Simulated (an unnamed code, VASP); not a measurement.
## Two plane-wave programs on SnO2

```xyz
3
Lattice="3.1889 0.0000 0.0000 -1.5945 2.8998 0.0000 0.0000 0.0000 28.5337" Properties=species:S:1:pos:R:3 pbc="T T T"
Sn    0.0000    0.0000    9.0000
O     0.0000    1.9389    9.9567
O     1.5945    0.9609    8.0433
```

Change from the starting cell: uniaxial_y strain +5.0%.

Alike in both runs: task single point; functional PBE; k mesh 12 × 12 × 1; occupations fermi-dirac, width 0.02 eV; no spin polarisation.

```csv
,VASP,unnamed code
version,VASP 6.6.1,unnamed code
potentials or method,"VASP PAW PBE potentials, release 64 (Sn_d, O)","plane waves, PAW"
plane-wave cutoff (eV),520,420
valence electrons in the cell,26,26
```

```tsv
	VASP	unnamed code	unnamed code less VASP
gap on the k mesh at the Fermi level (eV)	2.38	2.40	+0.021
rms of the force components (eV/Å)	0.255	0.233	-0.0224
```

Atom by atom the forces differ by 0.023 eV/Å (rms over components). The functional is the same, so the differences come from potentials, cutoffs and numerics.

How long it took:

- unnamed code: 2.2 s of wall time on 4 threads of an AMD EPYC 9R45 (Zen 5), started by `dft run input.yaml --threads 4 --pin off --max-ram 5529MiB --backend cpu --events-out ev --progress --plain --runs-dir out`.

Each time is that of a single run on a shared host, so it is rough. A time includes anything else that the run computed. The unnamed code was a development build. These times show the scale of the cost.
